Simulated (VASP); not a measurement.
Runs of VASP 6.6.1 on GaN. It takes space group Fm-3m (No. 225, cubic). Conventional cell: a = 4.217 Å, b = 4.217 Å, c = 4.217 Å, α = 90.00°, β = 90.00°, γ = 90.00°. Within 2.8 Å of Ga (site symmetry m-3m) lie 6 N at 2.11 Å. Within 2.8 Å of N (site symmetry m-3m) lie 6 Ga at 2.11 Å. 

```tsv
task	level	potentials or basis	k mesh	cutoff (eV)	GW scheme	GW iterations	cutoff of the response function	frequency points	empty bands	gap on the mesh (eV)	pressure (GPa)
single point	PBE	VASP PAW PBE potentials, release 64 (Ga_d, N)	6 × 6 × 6	600	-	-	-	-	-	0.61	8.7
single point	LDA	VASP PAW LDA potentials, release 64 (Ga_d, N)	6 × 6 × 6	600	-	-	-	-	-	0.44	-5.1
single point	LDA	VASP PAW LDA potentials, release 64 (Ga_d, N)	4 × 4 × 4	600	-	-	-	-	-	0.53	(a)
single point	PBE	VASP PAW PBE potentials, release 64 (Ga_d, N)	4 × 4 × 4	600	-	-	-	-	-	0.72	(d)
single point	r2SCAN	VASP PAW PBE potentials, release 64 (Ga_d, N)	6 × 6 × 6	660	-	-	-	-	-	(b)	1.1
single point	PBE	VASP PAW PBE potentials, release 64 (Ga_d, N)	10 × 10 × 10	600	-	-	-	-	-	0.66	(c)
```

Alike in all rows: no spin polarisation; cell a = 2.982 Å, angles 60.0°, 2 atoms; smearing gaussian 0.01 eV.

Problem. Estimate the missing entries.

Solution. (a) -5.7; (b) 1.13; (c) 8.9; (d) 8.2.

Caveats: some runs use coarse meshes; the PAW data sets were made with another functional, which shifts forces and pressure a little (some runs).

A k mesh can miss the band edges, and the runs leave out spin-orbit coupling on Ga.

Wall time of the runs with 2 atoms in the input: LDA single point (2 runs), 2.2 to 2.3 s each; PBE single point (3 runs), 2.5 to 5.9 s each; r2SCAN single point, 21 s. They ran on one MPI rank of Intel Xeon 6975P-C (Granite Rapids). Launch command: `mpirun -np 1 vasp_std > vasp.out`. This isn't a like-for-like benchmark. The hosts were shared with other jobs, which can slow a run.
